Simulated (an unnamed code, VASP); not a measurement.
# Two plane-wave programs on Mo3H2

```
CELL_PARAMETERS angstrom
4.28506 0.00000 0.00000
-2.14253 3.71097 0.00000
0.00000 0.00000 3.47552
ATOMIC_POSITIONS crystal
H 0.33333 0.66667 0.18377
H 0.66667 0.33333 0.81623
Mo 0.00000 0.00000 0.00000
Mo 0.33333 0.66667 0.68490
Mo 0.66667 0.33333 0.31510
```

Alike in both runs: task relaxation of cell and atoms; functional PBE; k mesh 6 × 6 × 6; occupations gaussian, width 0.1 eV; no spin polarisation.

|  | VASP | unnamed code |
| --- | --- | --- |
| version | VASP 6.6.1 | unnamed code |
| potentials or method | VASP PAW PBE potentials, release 64 (H, Mo_sv) | scalar-relativistic, plane waves, PAW |
| plane-wave cutoff (eV) | 600 | 420 |
| valence electrons in the cell | 44 | 44 |

VASP gave:

| Property | Result |
| --- | --- |
| gap on the k mesh at the Fermi level, each at its own relaxed structure (eV) | none |
| relaxed volume (Å³/atom) | 11.08 |
| relaxed length of the cell vector where the two differ most in proportion (Å) | 4.322 |

Problem. Which values does the unnamed code return?

Solution. gap on the k mesh at the Fermi level, each at its own relaxed structure (eV): none; relaxed volume (Å³/atom): 11.05; relaxed length of the cell vector where the two differ most in proportion (Å): 4.315.

A gap of «none» marks a metal or a gap that the smearing closes.

How long it took:

|  | VASP | unnamed code |
| --- | --- | --- |
| wall time | not given | 11 s |
| run on | 1 core | 1 thread |
| processor | AMD EPYC 9R45 (Zen 5) | Arm Neoverse V2 |
| launch command | `mpirun -np 1 vasp_std > vasp.out` | `dft run input.yaml --threads 1 --pin off --max-ram 2560MiB --backend cpu --events-out ev --progress --plain --runs-dir out` |

Each run was timed once on a shared host, so it is rough. The unnamed code's time covers its whole relaxation, of 4 steps. The unnamed code was a development build. These times show the scale of the cost.
